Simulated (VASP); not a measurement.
# SrAl3O2 (P6mm) in VASP: notebook, part 2 of 2

VASP 6.6.1.

### Step 4. Single point, PBE, collinear spin, ferromagnetic start

Contents of INCAR:

```
PREC     = Accurate       # precision mode
ENCUT    = 520            # plane-wave cutoff, eV
EDIFF    = 1E-7           # SCF threshold, eV
ISMEAR   = 0              # smearing method
SIGMA    = 0.1            # smearing width, eV
LREAL    = False          # projectors in reciprocal space
LASPH    = True           # aspherical terms in the spheres
NELM     = 150            # most SCF steps
ALGO     = Normal         # electronic algorithm
ISIF     = 2              # what is computed and relaxed
LWAVE    = False          # write WAVECAR
LCHARG   = False          # write CHGCAR
ISPIN    = 2              # spin polarisation
MAGMOM   = 0 0 0 0 1 1    # initial moments
LORBIT   = 11             # projections on sites
GGA      = PE             # functional
NBANDS   = 28             # bands
```

Contents of KPOINTS:

```
regular mesh
0
Gamma
  6 6 4
```

Contents of POSCAR:

```
SrAl3O2
1.0
    5.2079190320      0.0000000000      0.0000000000
   -2.6039595160      4.5101901826      0.0000000000
    0.0000000000      0.0000000000      5.0394836582
Sr Al O
1 3 2
Direct
    0.0000000000      0.0000000000      0.0944643762
    0.5000000000      0.0000000000      0.5447660531
    0.0000000000      0.5000000000      0.5447660531
    0.5000000000      0.5000000000      0.5447660531
    0.3333333333      0.6666666667      0.7785567473
    0.6666666667      0.3333333333      0.7785567473
```

Potentials or basis: VASP PAW PBE potentials, release 64 (Sr_sv, Al, O).

The run is started by

```
$ cat potpaw_PBE.64/Sr_sv/POTCAR potpaw_PBE.64/Al/POTCAR potpaw_PBE.64/O/POTCAR > POTCAR
$ mpirun -np 1 vasp_std > vasp.out
```

OUTCAR:

```text
PREC = Accurate
   ENCUT = 520
   EDIFF = 1E-7
   ISMEAR = 0
   LREAL = False
   LASPH = True
   NELM = 150
   ISIF = 2
   ISPIN = 2
   LORBIT = 11
   GGA = PE

 ion  position               nearest neighbor table
   1  0.000  0.000  0.094-   5 3.40   6 3.40   6 3.40   5 3.40   6 3.40   5 3.40   2 3.45   2 3.45
                             3 3.45   4 3.45   3 3.45   4 3.45   2 3.80   2 3.80   4 3.80   3 3.80
   2  0.500  0.000  0.545-   5 1.91   6 1.91   3 2.60   4 2.60   4 2.60   3 2.60   1 3.45   1 3.45
                             1 3.80   1 3.80
   3  0.000  0.500  0.545-   5 1.91   6 1.91   4 2.60   4 2.60   2 2.60   2 2.60   1 3.45   1 3.45
                             1 3.80   1 3.80
   4  0.500  0.500  0.545-   5 1.91   6 1.91   3 2.60   3 2.60   2 2.60   2 2.60   1 3.45   1 3.45
                             1 3.80   1 3.80
   5  0.333  0.667  0.779-   3 1.91   2 1.91   4 1.91   1 3.40   1 3.40   1 3.40
   6  0.667  0.333  0.779-   3 1.91   2 1.91   4 1.91   1 3.40   1 3.40   1 3.40

  LATTYP: Found a hexagonal cell.
 ALAT       =     5.2079190320
 C/A-ratio  =     0.9676578355

  Lattice vectors:

 A1 = (   5.2079190320,   0.0000000000,   0.0000000000)
 A2 = (  -2.6039595160,   4.5101901826,   0.0000000000)
 A3 = (   0.0000000000,   0.0000000000,   5.0394836582)

Analysis of symmetry for initial positions (statically):
=====================================================================
 Subroutine PRICEL returns:
 Original cell was already a primitive cell.

 Routine SETGRP: Setting up the symmetry group for a
 hexagonal supercell.

 Subroutine GETGRP returns: Found 12 space group operations
 (whereof 12 operations were pure point group operations)
 out of a pool of 24 trial point group operations.

The static configuration has the point symmetry C_6v.

Analysis of symmetry for dynamics (positions and initial velocities):
=====================================================================
 Subroutine PRICEL returns:
 Original cell was already a primitive cell.

 Routine SETGRP: Setting up the symmetry group for a
[... 187 lines left out ...]
      2     -16.0634      1.00000
      3     -15.4240      1.00000
      4     -13.7213      1.00000
      5     -13.7213      1.00000
      6     -13.6590      1.00000
[... 619 lines left out ...]
     26      10.0554      0.00000
     27      11.4629      0.00000
 Fermi energy:         4.6220918884

 spin component 2

 k-point     1 :       0.0000    0.0000    0.0000
  band No.  band energies     occupation
      1     -31.7169      1.00000
      2     -16.0634      1.00000
      3     -15.4240      1.00000
      4     -13.7213      1.00000
      5     -13.7213      1.00000
      6     -13.6590      1.00000
[... 619 lines left out ...]
     26      10.0554      0.00000
     27      11.4629      0.00000
 [bands above 27 left out]

------------------------ aborting loop because EDIFF is reached ----------------------------------------

  FORCE on cell =-STRESS in cart. coord.  units (eV):
  Direction    XX          YY          ZZ          XY          YZ          ZX
  --------------------------------------------------------------------------------------
  -------------------------------------------------------------------------------------
  Total        0.1143476      0.1143476      0.0591358      0.0000000      0.0000000      0.0000000
  in kB        1.5477204      1.5477204      0.8004166      0.0000000      0.0000000      0.0000000
  external PRESSURE =       1.2986191 kB  Pullay stress =       0.0000000 kB

 VOLUME and BASIS-vectors are now :
 -----------------------------------------------------------------------------
  energy-cutoff  :      520.00
  volume of cell :      118.37
      direct lattice vectors                 reciprocal lattice vectors
     5.207919032  0.000000000  0.000000000     0.192015274  0.110860070  0.000000000
    -2.603959516  4.510190183  0.000000000     0.000000000  0.221720140  0.000000000
     0.000000000  0.000000000  5.039483658     0.000000000  0.000000000  0.198433028

 POSITION                                       TOTAL-FORCE (eV/Angst)
 -----------------------------------------------------------------------------------
      0.00000      0.00000      0.47605         0.000000      0.000000      0.000050
      2.60396      0.00000      2.74534         0.000000      0.000000     -0.017062
     -1.30198      2.25510      2.74534         0.000000      0.000000     -0.017062
      1.30198      2.25510      2.74534         0.000000      0.000000     -0.017062
     -0.00000      3.00679      3.92352        -0.000000     -0.000000      0.025568
      2.60396      1.50340      3.92352        -0.000000      0.000000      0.025568
 -----------------------------------------------------------------------------------
    total drift:                               -0.000000     -0.000000     -0.000218

  FREE ENERGIE OF THE ION-ELECTRON SYSTEM (eV)
  ---------------------------------------------------
  free  energy   TOTEN  =       -30.0352692063 eV

  energy  without entropy=      -30.0264033948  energy(sigma->0) =      -30.03083630

 total charge

# of ion       s       p       d       tot
------------------------------------------
    1        2.005   5.751   0.189   7.946
    2        0.414   0.368   0.000   0.782
    3        0.414   0.368   0.000   0.782
    4        0.414   0.368   0.000   0.782
    5        1.571   3.484   0.000   5.056
    6        1.571   3.484   0.000   5.056
--------------------------------------------------
tot          6.390  13.825   0.189  20.405

 magnetization (x)

# of ion       s       p       d       tot
------------------------------------------
    1       -0.000  -0.000  -0.000  -0.000
    2        0.000  -0.000   0.000   0.000
    3        0.000  -0.000   0.000   0.000
    4        0.000  -0.000   0.000   0.000
    5       -0.000   0.000   0.000   0.000
    6       -0.000   0.000   0.000   0.000
--------------------------------------------------
tot         -0.000   0.000  -0.000   0.000
```

OSZICAR:

```text
N       E                     dE             d eps       ncg     rms          rms(c)
DAV:   1     0.133999865764E+03    0.13400E+03   -0.13084E+04  2352   0.939E+02
DAV:   2    -0.198915303374E+02   -0.15389E+03   -0.14443E+03  2936   0.206E+02
DAV:   3    -0.327402505839E+02   -0.12849E+02   -0.12739E+02  3740   0.530E+01
DAV:   4    -0.329923982854E+02   -0.25215E+00   -0.25140E+00  3308   0.625E+00
DAV:   5    -0.329962381287E+02   -0.38398E-02   -0.38396E-02  3276   0.695E-01    0.170E+01
DAV:   6    -0.301291087860E+02    0.28671E+01   -0.15110E+01  2860   0.203E+01    0.911E+00
DAV:   7    -0.300664174961E+02    0.62691E-01   -0.10937E+00  2748   0.543E+00    0.570E+00
DAV:   8    -0.300391557888E+02    0.27262E-01   -0.34333E-01  3052   0.339E+00    0.198E+00
DAV:   9    -0.300332544453E+02    0.59013E-02   -0.39080E-02  3132   0.115E+00    0.613E-01
DAV:  10    -0.300349077352E+02   -0.16533E-02   -0.16947E-02  2804   0.621E-01    0.356E-01
DAV:  11    -0.300350166518E+02   -0.10892E-03   -0.15766E-03  3052   0.235E-01    0.168E-01
DAV:  12    -0.300352151561E+02   -0.19850E-03   -0.42719E-04  2852   0.112E-01    0.568E-02
DAV:  13    -0.300352530182E+02   -0.37862E-04   -0.42716E-05  2936   0.372E-02    0.242E-02
DAV:  14    -0.300352673125E+02   -0.14294E-04   -0.20222E-05  2804   0.266E-02    0.841E-03
DAV:  15    -0.300352690995E+02   -0.17870E-05   -0.40460E-06  2880   0.107E-02    0.451E-03
DAV:  16    -0.300352692259E+02   -0.12646E-06   -0.44671E-07  2952   0.406E-03    0.300E-03
DAV:  17    -0.300352692063E+02    0.19661E-07   -0.24562E-07  2784   0.256E-03
   1 F= -.30035269E+02 E0= -.30030836E+02  d E =-.886581E-02  mag=     0.0000
```

stdout:

```text
POSCAR found type information on POSCAR SrAlO
 POSCAR found :  3 types and       6 ions
 scaLAPACK will be used
 LDA part: xc-table for (Slater+PW92), standard interpolation
 POSCAR, INCAR and KPOINTS ok, starting setup
 FFT: planning ... GRIDC
 FFT: planning ... GRID_SOFT
 FFT: planning ... GRID
 WAVECAR not read
 entering main loop
```

Run time: 90 s. Hardware: 1 thread of Intel Xeon 6975P-C (Granite Rapids), shared host; peak memory 0.35 GiB.

Results:

* Free energy: -30.0353 eV
* Pressure: 0.1 GPa
* Largest force: 0.026 eV/Å
* Net moment: 0.00 μB per cell
* Valence electrons inside the program's atomic spheres: Sr 7.95; Al 0.78; O 5.06

Forces in eV/Å, atoms in the order of the input:
```
Sr   0.000  0.000  0.000
Al   0.000  0.000 -0.017
Al   0.000  0.000 -0.017
Al   0.000  0.000 -0.017
O    0.000  0.000  0.026
O    0.000  0.000  0.026
```

### Step 5. Relaxation of cell and atoms, PBE

Contents of INCAR:

```
SYSTEM = SrAl3O2
ALGO = Normal ; EDIFF = 1E-7
EDIFFG = -0.01 ; ENCUT = 600
GGA = PE ; IBRION = 2
ISIF = 3 ; ISMEAR = 0
LASPH = .True. ; LCHARG = .False.
LREAL = .False. ; LWAVE = .False.
NELM = 100 ; NSW = 100
PREC = Accurate ; SIGMA = 0.1
```

Contents of KPOINTS:

```
k-points
0
Gamma
  12 12 8
  0 0 0
```

POSCAR is that of step 4.

Potentials or basis: VASP PAW PBE potentials, release 64 (Sr_sv, Al, O).

The run is started by

```
$ cat potpaw_PBE.64/Sr_sv/POTCAR potpaw_PBE.64/Al/POTCAR potpaw_PBE.64/O/POTCAR > POTCAR
$ mpirun -np 1 vasp_std > vasp.out
```

OUTCAR:

```text
SYSTEM = SrAl3O2
   EDIFF = 1E-7
   EDIFFG = -0.01
   ENCUT = 600
   GGA = PE
   IBRION = 2
   ISIF = 3
   ISMEAR = 0
   LASPH = .True.
   LREAL = .False.
   NELM = 100
   NSW = 100
   PREC = Accurate

 ion  position               nearest neighbor table
   1  0.000  0.000  0.094-   5 3.40   6 3.40   6 3.40   5 3.40   6 3.40   5 3.40   2 3.45   2 3.45
                             3 3.45   4 3.45   3 3.45   4 3.45   2 3.80   2 3.80   4 3.80   3 3.80
   2  0.500  0.000  0.545-   5 1.91   6 1.91   3 2.60   4 2.60   4 2.60   3 2.60   1 3.45   1 3.45
                             1 3.80   1 3.80
   3  0.000  0.500  0.545-   5 1.91   6 1.91   4 2.60   4 2.60   2 2.60   2 2.60   1 3.45   1 3.45
                             1 3.80   1 3.80
   4  0.500  0.500  0.545-   5 1.91   6 1.91   3 2.60   3 2.60   2 2.60   2 2.60   1 3.45   1 3.45
                             1 3.80   1 3.80
   5  0.333  0.667  0.779-   3 1.91   2 1.91   4 1.91   1 3.40   1 3.40   1 3.40
   6  0.667  0.333  0.779-   3 1.91   2 1.91   4 1.91   1 3.40   1 3.40   1 3.40

  LATTYP: Found a hexagonal cell.
 ALAT       =     5.2079190320
 C/A-ratio  =     0.9676578355

  Lattice vectors:

 A1 = (   5.2079190320,   0.0000000000,   0.0000000000)
 A2 = (  -2.6039595160,   4.5101901826,   0.0000000000)
 A3 = (   0.0000000000,   0.0000000000,   5.0394836582)

Analysis of symmetry for initial positions (statically):
=====================================================================
 Subroutine PRICEL returns:
 Original cell was already a primitive cell.

 Routine SETGRP: Setting up the symmetry group for a
 hexagonal supercell.

 Subroutine GETGRP returns: Found 12 space group operations
 (whereof 12 operations were pure point group operations)
 out of a pool of 24 trial point group operations.

The static configuration has the point symmetry C_6v.

Analysis of symmetry for dynamics (positions and initial velocities):
=====================================================================
 Subroutine PRICEL returns:
 Original cell was already a primitive cell.
[... 145 lines left out ...]
   LEPSILON=     F    determine dielectric tensor
   LRPA    =     F    only Hartree local field effects (RPA)
 conjugate gradient relaxation of ions
 non-spin polarized calculation
 Gauss-broadening in eV      SIGMA  =   0.10
  energy-cutoff  :      600.00
  volume of cell :      118.37
 maximum number of plane-waves:      3993
 NGX is ok and might be reduce to    42

--------------------------------------- Ionic step        1  -------------------------------------------

 number of electron      31.0000003 magnetization

 Free energy of the ion-electron system (eV)
  ---------------------------------------------------
  ext. energy  EPLUGINS =         0.00000000
  ---------------------------------------------------
  free energy    TOTEN  =       -30.02713616 eV

  energy without entropy =      -30.01775253  energy(sigma->0) =      -30.02244434

------------------------ aborting loop because EDIFF is reached ----------------------------------------

  FORCE on cell =-STRESS in cart. coord.  units (eV):
  Direction    XX          YY          ZZ          XY          YZ          ZX
  --------------------------------------------------------------------------------------
  -------------------------------------------------------------------------------------
  Total        0.0586620      0.0586620     -0.0251744      0.0000000      0.0000000      0.0000000
  in kB        0.7940040      0.7940040     -0.3407415      0.0000000      0.0000000      0.0000000
  external PRESSURE =       0.4157555 kB  Pullay stress =       0.0000000 kB
[... 107 lines left out ...]
--------------------------------------- Ionic step        4  -------------------------------------------

 number of electron      31.0000004 magnetization

 Free energy of the ion-electron system (eV)
  ---------------------------------------------------
  ext. energy  EPLUGINS =         0.00000000
  ---------------------------------------------------
  free energy    TOTEN  =       -30.02720517 eV

  energy without entropy =      -30.01779006  energy(sigma->0) =      -30.02249761

 E-fermi :   4.4713     XC(G=0):  -8.9087

 val. band max:        4.4614978451   @ k =   0.3333   0.0833   0.3750
 cond. band min:       4.4734430990   @ k =   0.1667   0.0833   0.2500
 fundamental gap:      0.0119452539
 Fermi energy:         4.4712696202

 k-point     1 :       0.0000    0.0000    0.0000
  band No.  band energies     occupation
      1     -31.7115      2.00000
      2     -16.0688      2.00000
      3     -15.4321      2.00000
      4     -13.7170      2.00000
      5     -13.7170      2.00000
      6     -13.6528      2.00000
[... 505 lines left out ...]
      6     -13.6568      2.00000
[... 11 lines left out ...]
     18       6.6130      0.00000
     19       7.3795      0.00000

 [... further k-points ...]

------------------------ aborting loop because EDIFF is reached ----------------------------------------

  FORCE on cell =-STRESS in cart. coord.  units (eV):
  Direction    XX          YY          ZZ          XY          YZ          ZX
  --------------------------------------------------------------------------------------
  -------------------------------------------------------------------------------------
  Total       -0.0078581     -0.0078581     -0.0362760      0.0000000      0.0000000     -0.0000000
  in kB       -0.1063296     -0.1063296     -0.4908572      0.0000000      0.0000000     -0.0000000
  external PRESSURE =      -0.2345054 kB  Pullay stress =       0.0000000 kB
[... 21 lines left out ...]
  FREE ENERGIE OF THE ION-ELECTRON SYSTEM (eV)
  ---------------------------------------------------
  free  energy   TOTEN  =       -30.0272051654 eV

  energy  without entropy=      -30.0177900640  energy(sigma->0) =      -30.02249761

 reached required accuracy - stopping structural energy minimisation
```

OSZICAR:

```text
N       E                     dE             d eps       ncg     rms          rms(c)
DAV:   1     0.172097214777E+03    0.17210E+03   -0.14761E+04  3610   0.155E+03
DAV:   2    -0.172284172715E+02   -0.18933E+03   -0.18477E+03  4765   0.287E+02
[... 32 lines left out ...]
DAV:   1    -0.300272516760E+02   -0.72617E-04   -0.33890E-03  3640   0.470E-01    0.484E-02
DAV:   2    -0.300272154320E+02    0.36244E-04   -0.10947E-04  4568   0.783E-02    0.220E-02
DAV:   3    -0.300272055192E+02    0.99128E-05   -0.19755E-05  4986   0.294E-02    0.962E-03
DAV:   4    -0.300272045834E+02    0.93581E-06   -0.70857E-06  5516   0.184E-02    0.464E-03
DAV:   5    -0.300272048456E+02   -0.26221E-06   -0.26264E-06  4373   0.102E-02    0.301E-03
DAV:   6    -0.300272051428E+02   -0.29719E-06   -0.16551E-07  2590   0.314E-03    0.133E-03
DAV:   7    -0.300272051654E+02   -0.22560E-07   -0.36043E-07  3517   0.370E-03
   4 F= -.30027205E+02 E0= -.30022498E+02  d E =-.261330E-04
```

CONTCAR:

```text
SrAl3O2
   1.00000000000000
     5.2106574672836539   -0.0000000000000000    0.0000000000000000
    -2.6053287336418269    4.5125617371223194   -0.0000000000000000
     0.0000000000000000    0.0000000000000000    5.0356909202026738
  Sr              Al              O
     1     3     2
Direct
     0.0000000000000000    1.0000000000000000    0.0944594111172111
     0.5000000000000000    0.0000000000000000    0.5446618053586277
     0.0000000000000000    0.5000000000000000    0.5446618053586277
     0.5000000000000000    0.5000000000000000    0.5446618053586277
     0.3333333332999970    0.6666666667000030    0.7787156014534523
     0.6666666667000030    0.3333333332999970    0.7787156014534523

  0.00000000E+00  0.00000000E+00  0.00000000E+00
  0.00000000E+00  0.00000000E+00  0.00000000E+00
  0.00000000E+00  0.00000000E+00  0.00000000E+00
  0.00000000E+00  0.00000000E+00  0.00000000E+00
  0.00000000E+00  0.00000000E+00  0.00000000E+00
  0.00000000E+00  0.00000000E+00  0.00000000E+00
```

Wall time 5.7 min (1 thread of Intel Xeon 6975P-C (Granite Rapids), shared host); peak memory 0.46 GiB.

What came out:

```yaml
Free_energy: -30.0272 eV
Relaxed_volume: 19.73 Å³/atom
Relaxed_cell: a = 5.211 Å, b = 5.211 Å, c = 5.036 Å, α = 90.00°, β = 90.00°, γ = 120.00°
Space_group_after_relaxing_to_0.1_Å: P6mm (No. 183)
Energy_gained_by_relaxing: 0.0 meV/atom
Ionic_steps: 4
Pressure_after_relaxing: 0.0 GPa
Largest_force_after_relaxing: 0.004 eV/Å
Band_gap_on_the_k_mesh: zero (an odd number of electrons rules out a gap without spin polarisation)
```

Forces on the atoms (eV/Å):
```
Sr   0.000  0.000 -0.004
Al   0.000  0.000  0.001
Al   0.000  0.000  0.001
Al   0.000  0.000  0.001
O    0.000  0.000  0.000
O    0.000  0.000  0.000
```

Final structure:
```
Sr Al O
1.0
     5.21066    0.00000    0.00000
    -2.60533    4.51256    0.00000
     0.00000    0.00000    5.03569
Sr Al O
1 3 2
Cartesian
  -2.6053 4.5126 0.4757
  2.6053 0.0000 2.7427
  -1.3027 2.2563 2.7427
  1.3027 2.2563 2.7427
  0.0000 3.0084 3.9214
  2.6053 1.5042 3.9214
```

### Step 6. Overview

| task | spin | cell | k mesh | cutoff (eV) | gap on the mesh (eV) | pressure (GPa) | moment (μB) | largest force (eV/Å) |
| --- | --- | --- | --- | --- | --- | --- | --- | --- |
| single point | off | a = 5.213, b = 5.213, c = 5.039 Å, angles 90.0, 90.0, 120.0°, 6 atoms, atomic positions A | 12 × 12 × 8 | 520 | none | 0.0 | - | 0.01 |
| single point | collinear, ferromagnetic start | a = 4.412, b = 4.412, c = 5.677 Å, angles 90.0, 90.0, 120.0°, 6 atoms, atomic positions B | 6 × 6 × 4 | 520 | none | 28.0 | 0.00 | 5.57 |
| single point | collinear, ferromagnetic start | a = 5.208, b = 5.208, c = 5.039 Å, angles 90.0, 90.0, 120.0°, 6 atoms, atomic positions C | 6 × 6 × 4 | 520 | none | 0.1 | 0.00 | 0.03 |
| relaxation of cell and atoms | off | relaxed from a = 5.208, b = 5.208, c = 5.039 Å, angles 90.0, 90.0, 120.0°, 6 atoms, atomic positions C | 12 × 12 × 8 | 600 | none | 0.0 | - | - |

Alike in all rows: level PBE; potentials or basis VASP PAW PBE potentials, release 64 (Sr_sv, Al, O); smearing gaussian 0.1 eV.

Caveats: the stress differs along the axes, from -7 to 45 GPa (at least some runs); forces of over 1 eV/Å act on the atoms, so gaps and moduli don't describe the material at rest (at least some runs).

Absolute energies hang on the potentials; compare differences alone.

The gap in the log of VASP goes by the Fermi energy; the results here count the filled bands.